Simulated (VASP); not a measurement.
# Cd26SbTe27 (a cell with a defect) in VASP: notebook

Cd26SbTe27 (a cell with a defect) is run at these levels: PBE; tasks: electric field gradients.

Everything below comes from runs of VASP 6.6.1. Logs are shortened: lines on timing, memory, paths and dates and some standing lists are left out, and cuts for length are marked.

## Step 1: The cell of the first run

The cell holds a defect, 54 atoms: a = 13.598 Å, b = 13.598 Å, c = 13.598 Å, α = 60.00°, β = 60.00°, γ = 60.00°.

## Step 2: Electric field gradients, PBE

File INCAR:

```
SYSTEM = Cd26SbTe27
PREC = Accurate
ENCUT = 520
EDIFF = 1E-8
ISMEAR = -1
SIGMA = 0.01
LREAL = Auto
LASPH = .TRUE.
NELM = 100
ALGO = Normal
ISIF = 2
LWAVE = .FALSE.
LCHARG = .FALSE.
GGA = PE
LEFG = .TRUE.
NELECT = 478.0
NBANDS = 272
LUSENCCL = .FALSE.
```

File KPOINTS:

```
Automatic mesh
0
G
  2 2 2
  0 0 0
```

File POSCAR:

```
Cd26SbTe27
1.0
    0.0000000000      9.6150000000      9.6150000000
    9.6150000000      0.0000000000      9.6150000000
    9.6150000000      9.6150000000      0.0000000000
Sb Cd Te
1 26 27
Direct
    0.0000000000      0.0000000000      0.0000000000
    0.0000000000      0.0000000000      0.3333333333
    0.0000000000      0.0000000000      0.6666666667
    0.0000000000      0.3333333333      0.0000000000
    0.0000000000      0.3333333333      0.3333333333
    0.0000000000      0.3333333333      0.6666666667
    0.0000000000      0.6666666667      0.0000000000
    0.0000000000      0.6666666667      0.3333333333
    0.0000000000      0.6666666667      0.6666666667
    0.3333333333      0.0000000000      0.0000000000
    0.3333333333      0.0000000000      0.3333333333
    0.3333333333      0.0000000000      0.6666666667
    0.3333333333      0.3333333333      0.0000000000
    0.3333333333      0.3333333333      0.3333333333
    0.3333333333      0.3333333333      0.6666666667
    0.3333333333      0.6666666667      0.0000000000
    0.3333333333      0.6666666667      0.3333333333
    0.3333333333      0.6666666667      0.6666666667
    0.6666666667      0.0000000000      0.0000000000
    0.6666666667      0.0000000000      0.3333333333
    0.6666666667      0.0000000000      0.6666666667
    0.6666666667      0.3333333333      0.0000000000
    0.6666666667      0.3333333333      0.3333333333
    0.6666666667      0.3333333333      0.6666666667
    0.6666666667      0.6666666667      0.0000000000
    0.6666666667      0.6666666667      0.3333333333
    0.6666666667      0.6666666667      0.6666666667
    0.0833333333      0.0833333333      0.0833333333
    0.0833333333      0.0833333333      0.4166666667
    0.0833333333      0.0833333333      0.7500000000
    0.0833333333      0.4166666667      0.0833333333
    0.0833333333      0.4166666667      0.4166666667
    0.0833333333      0.4166666667      0.7500000000
    0.0833333333      0.7500000000      0.0833333333
    0.0833333333      0.7500000000      0.4166666667
    0.0833333333      0.7500000000      0.7500000000
    0.4166666667      0.0833333333      0.0833333333
    0.4166666667      0.0833333333      0.4166666667
    0.4166666667      0.0833333333      0.7500000000
    0.4166666667      0.4166666667      0.0833333333
    0.4166666667      0.4166666667      0.4166666667
    0.4166666667      0.4166666667      0.7500000000
    0.4166666667      0.7500000000      0.0833333333
    0.4166666667      0.7500000000      0.4166666667
    0.4166666667      0.7500000000      0.7500000000
    0.7500000000      0.0833333333      0.0833333333
    0.7500000000      0.0833333333      0.4166666667
    0.7500000000      0.0833333333      0.7500000000
    0.7500000000      0.4166666667      0.0833333333
    0.7500000000      0.4166666667      0.4166666667
    0.7500000000      0.4166666667      0.7500000000
    0.7500000000      0.7500000000      0.0833333333
    0.7500000000      0.7500000000      0.4166666667
    0.7500000000      0.7500000000      0.7500000000
```

Potentials or basis: VASP PAW PBE potentials, release 64 (Sb, Cd, Te).

Launch:

```bash
> cat potpaw_PBE.64/Sb/POTCAR potpaw_PBE.64/Cd/POTCAR potpaw_PBE.64/Te/POTCAR > POTCAR
> mpirun -np 1 vasp_std > vasp.out
```

OUTCAR:

```text
SYSTEM = Cd26SbTe27
   PREC = Accurate
   ENCUT = 520
   EDIFF = 1E-8
   ISMEAR = -1
   LREAL = Auto
   LASPH = .TRUE.
   NELM = 100
   ISIF = 2
   GGA = PE
   NELECT = 478.0

 ion  position               nearest neighbor table
   1  0.000  0.000  0.000-  28 2.78  30 2.78  34 2.78  46 2.78
   2  0.000  0.000  0.333-  28 2.78  29 2.78  35 2.78  47 2.78
   3  0.000  0.000  0.667-  30 2.78  29 2.78  36 2.78  48 2.78
   4  0.000  0.333  0.000-  28 2.78  31 2.78  33 2.78  49 2.78
   5  0.000  0.333  0.333-  29 2.78  31 2.78  50 2.78  32 2.78
   6  0.000  0.333  0.667-  30 2.78  32 2.78  33 2.78  51 2.78
[... 46 lines left out ...]
  53  0.750  0.750  0.417-   8 2.78  20 2.78  26 2.78  27 2.78
  54  0.750  0.750  0.750-  27 2.78  21 2.78  25 2.78   9 2.78

  LATTYP: Found a face centered cubic cell.
 ALAT       =    19.2300000000

  Lattice vectors:

 A1 = (   0.0000000000,   9.6150000000,   9.6150000000)
 A2 = (   9.6150000000,   0.0000000000,   9.6150000000)
 A3 = (   9.6150000000,   9.6150000000,   0.0000000000)

Analysis of symmetry for initial positions (statically):
=====================================================================
 Subroutine PRICEL returns:
 Original cell was already a primitive cell.

 Routine SETGRP: Setting up the symmetry group for a
 face centered cubic supercell.

 Subroutine GETGRP returns: Found 24 space group operations
 (whereof 24 operations were pure point group operations)
 out of a pool of 48 trial point group operations.

The static configuration has the point symmetry T_d .

Analysis of symmetry for dynamics (positions and initial velocities):
=====================================================================
 Subroutine PRICEL returns:
 Original cell was already a primitive cell.

 Routine SETGRP: Setting up the symmetry group for a
 face centered cubic supercell.

 Subroutine GETGRP returns: Found 24 space group operations
[... 244 lines left out ...]
      3      -8.5954      2.00000
      4      -8.5954      2.00000
      5      -8.4745      2.00000
      6      -8.2283      2.00000
[... 751 lines left out ...]
    250       5.6156      0.00000
    251       5.6156      0.00000
 [bands above 251 left out]

------------------------ aborting loop because EDIFF is reached ----------------------------------------

  FORCE on cell =-STRESS in cart. coord.  units (eV):
  Direction    XX          YY          ZZ          XY          YZ          ZX
  --------------------------------------------------------------------------------------
  -------------------------------------------------------------------------------------
  Total       46.9640165     46.9640165     46.9640165      0.0000000      0.0000000      0.0000000
  in kB       42.3250961     42.3250961     42.3250961      0.0000000      0.0000000      0.0000000
  external PRESSURE =      42.3250961 kB  Pullay stress =       0.0000000 kB

 VOLUME and BASIS-vectors are now :
 -----------------------------------------------------------------------------
  energy-cutoff  :      520.00
  volume of cell :     1777.78
      direct lattice vectors                 reciprocal lattice vectors
     0.000000000  9.615000000  9.615000000    -0.052002080  0.052002080  0.052002080
     9.615000000  0.000000000  9.615000000     0.052002080 -0.052002080  0.052002080
     9.615000000  9.615000000  0.000000000     0.052002080  0.052002080 -0.052002080

 POSITION                                       TOTAL-FORCE (eV/Angst)
 -----------------------------------------------------------------------------------
      0.00000      0.00000      0.00000         0.000000     -0.000000      0.000000
      3.20500      3.20500      0.00000         0.144499      0.144499     -0.176288
      6.41000      6.41000      0.00000        -0.144499     -0.144499     -0.176288
      3.20500      0.00000      3.20500         0.144499     -0.176288      0.144499
      6.41000      3.20500      3.20500         0.028647     -0.028647     -0.028647
      9.61500      6.41000      3.20500         0.176288     -0.144499      0.144499
[... 46 lines left out ...]
     11.21750     11.21750     14.42250        -0.035313     -0.035313      0.041712
     14.42250     14.42250     14.42250         0.000000     -0.000000      0.000000
 -----------------------------------------------------------------------------------
    total drift:                               -0.000007     -0.000007     -0.000007

  FREE ENERGIE OF THE ION-ELECTRON SYSTEM (eV)
  ---------------------------------------------------
  free  energy   TOTEN  =      -131.8072396997 eV

  energy  without entropy=     -131.8072396997  energy(sigma->0) =     -131.80723970

 Electric field gradients (V/A^2)
---------------------------------------------------------------------
 ion       V_xx      V_yy      V_zz      V_xy      V_xz      V_yz
---------------------------------------------------------------------
   1      -0.000    -0.000    -0.000    -0.000    -0.000    -0.000
   2       0.266     0.266    -0.532    11.740   -10.536   -10.536
   3       0.266     0.266    -0.532    11.740    10.537    10.537
   4       0.266    -0.532     0.266   -10.536    11.740   -10.536
   5      -0.000     0.000     0.000     1.584     1.584    -1.583
   6      -0.532     0.266     0.266   -10.536    10.537   -11.739
[... 46 lines left out ...]
  53      -2.512    -2.512     5.024   -10.519    -7.454    -7.454
  54      -0.000     0.000    -0.000    -0.000    -0.000    -0.000
---------------------------------------------------------------------

 Electric field gradients after diagonalization (V/A^2)
 (convention: |V_zz| > |V_xx| > |V_yy|)
----------------------------------------------------------------------
 ion       V_xx      V_yy      V_zz     asymmetry (V_yy - V_xx)/ V_zz
----------------------------------------------------------------------
   1       0.000     0.000    -0.000       0.000
   2     -11.474   -10.428    21.901       0.048
   3     -11.474   -10.430    21.904       0.048
   4     -11.474   -10.428    21.901       0.048
   5       1.585     1.583    -3.167       0.001
   6     -11.473   -10.429    21.902       0.048
[... 46 lines left out ...]
  53       9.874     8.008   -17.882       0.104
  54       0.000     0.000    -0.000       0.000
----------------------------------------------------------------------

           NMR quadrupolar parameters

 Cq : quadrupolar parameter    Cq=e*Q*V_zz/h
 eta: asymmetry parameters     (V_yy - V_xx)/ V_zz
 Q  : nuclear electric quadrupole moment in mb (millibarn)
----------------------------------------------------------------------
 ion       Cq(MHz)       eta       Q (mb)
----------------------------------------------------------------------
   1      -0.000       0.000       1.000
   2       0.053       0.048       1.000
   3       0.053       0.048       1.000
   4       0.053       0.048       1.000
   5      -0.008       0.001       1.000
   6       0.053       0.048       1.000
[... 46 lines left out ...]
  53      -0.043       0.104       1.000
  54      -0.000       0.000       1.000
----------------------------------------------------------------------
```

Wall time 5.4 min (1 × NVIDIA H100 80GB with 1 thread of AMD EPYC 7R13 (Zen 3), shared host); peak memory 2.9 GiB.

Results:

```
Free energy                             : -131.8072 eV
Largest force                           : 1.117 eV/Å
Largest electric field gradient by atom : Sb +0.0; Cd +21.9, -3.2, -3.1, +2.5 (each value once); Te +162.9, +39.2, -17.9, -0.7, +0.0 (each value once) V/Å²
```

Forces on the atoms (eV/Å):
```
Sb   0.000  0.000  0.000
Cd   0.144  0.144 -0.176
Cd  -0.144 -0.144 -0.176
Cd   0.144 -0.176  0.144
Cd   0.029 -0.029 -0.029
Cd   0.176 -0.144  0.144
Cd  -0.144 -0.176 -0.144
Cd   0.176  0.144 -0.144
Cd   0.033 -0.033 -0.033
Cd  -0.176  0.144  0.144
Cd  -0.029  0.029 -0.029
Cd  -0.144  0.176  0.144
Cd  -0.029 -0.029  0.029
Cd   0.029  0.029  0.029
Cd   0.000  0.000  0.046
Cd  -0.144  0.144  0.176
Cd   0.000  0.046  0.000
Cd  -0.046  0.000  0.000
Cd  -0.176 -0.144 -0.144
Cd   0.144  0.176 -0.144
Cd  -0.033  0.033 -0.033
Cd   0.144 -0.144  0.176
Cd   0.046  0.000  0.000
Cd   0.000 -0.046  0.000
Cd  -0.033 -0.033  0.033
Cd   0.000  0.000 -0.046
Cd   0.033  0.033  0.033
Te   0.645  0.645  0.645
Te   0.000  0.000  0.034
Te  -0.645 -0.645  0.645
Te   0.000  0.034  0.000
Te  -0.034  0.000  0.000
Te  -0.035  0.035 -0.042
Te  -0.645  0.645 -0.645
Te  -0.035 -0.042  0.035
Te   0.042  0.035  0.035
Te   0.034  0.000  0.000
Te   0.000 -0.034  0.000
Te   0.035 -0.035 -0.042
Te   0.000  0.000 -0.034
Te  -0.008 -0.008 -0.008
Te   0.008  0.008 -0.008
Te   0.035 -0.042 -0.035
Te   0.008 -0.008  0.008
Te   0.042 -0.035 -0.035
Te   0.645 -0.645 -0.645
Te  -0.042 -0.035  0.035
Te   0.035  0.042  0.035
Te  -0.042  0.035 -0.035
Te  -0.008  0.008  0.008
Te  -0.035  0.042 -0.035
Te   0.035  0.035  0.042
Te  -0.035 -0.035  0.042
Te   0.000  0.000  0.000
```

Electric field gradients, principal values (V/Å²):
```tsv
atom	least	middle	greatest (by size)
1 Sb	0.000	0.000	0.000
2 Cd	-10.428	-11.474	21.901
3 Cd	-10.430	-11.474	21.904
4 Cd	-10.428	-11.474	21.901
5 Cd	1.583	1.585	-3.167
6 Cd	-10.429	-11.473	21.902
7 Cd	-10.430	-11.474	21.904
8 Cd	-10.429	-11.473	21.902
9 Cd	1.533	1.535	-3.068
10 Cd	-10.428	-11.474	21.901
11 Cd	1.583	1.585	-3.167
12 Cd	-10.429	-11.473	21.902
13 Cd	1.583	1.585	-3.167
14 Cd	1.583	1.583	-3.165
15 Cd	-0.287	-2.213	2.499
16 Cd	-10.429	-11.473	21.902
17 Cd	-0.287	-2.213	2.499
18 Cd	-0.287	-2.214	2.501
19 Cd	-10.430	-11.474	21.904
20 Cd	-10.429	-11.473	21.902
21 Cd	1.533	1.535	-3.068
22 Cd	-10.429	-11.473	21.902
23 Cd	-0.287	-2.213	2.499
24 Cd	-0.287	-2.214	2.501
25 Cd	1.533	1.535	-3.068
26 Cd	-0.287	-2.214	2.501
27 Cd	1.533	1.533	-3.066
28 Te	-81.464	-81.464	162.928
29 Te	-14.473	-24.717	39.189
30 Te	-81.464	-81.464	162.928
31 Te	-14.473	-24.717	39.189
32 Te	-14.473	-24.717	39.190
33 Te	8.007	9.874	-17.882
34 Te	-81.464	-81.464	162.928
35 Te	8.007	9.874	-17.882
36 Te	8.008	9.874	-17.882
37 Te	-14.473	-24.717	39.189
38 Te	-14.473	-24.717	39.190
39 Te	8.007	9.874	-17.882
40 Te	-14.473	-24.717	39.190
41 Te	0.338	0.338	-0.676
42 Te	0.338	0.338	-0.676
43 Te	8.007	9.874	-17.882
44 Te	0.338	0.338	-0.676
45 Te	8.008	9.874	-17.882
46 Te	-81.464	-81.464	162.928
47 Te	8.007	9.874	-17.882
48 Te	8.008	9.874	-17.882
49 Te	8.007	9.874	-17.882
50 Te	0.338	0.338	-0.676
51 Te	8.008	9.874	-17.882
52 Te	8.008	9.874	-17.882
53 Te	8.008	9.874	-17.882
54 Te	0.000	0.000	0.000
```

Caveat: the cell carries a net charge on a neutralising background, which shifts energy and pressure; the cell is charged against a uniform background, so pressure and absolute levels hang on convention; without QUAD_EFG the Cq values of the log hold for a quadrupole moment of 1 mb, not for the nuclei; spin-orbit coupling is left out, which moves the levels of the heavy elements.

[end of part 1 of 2]
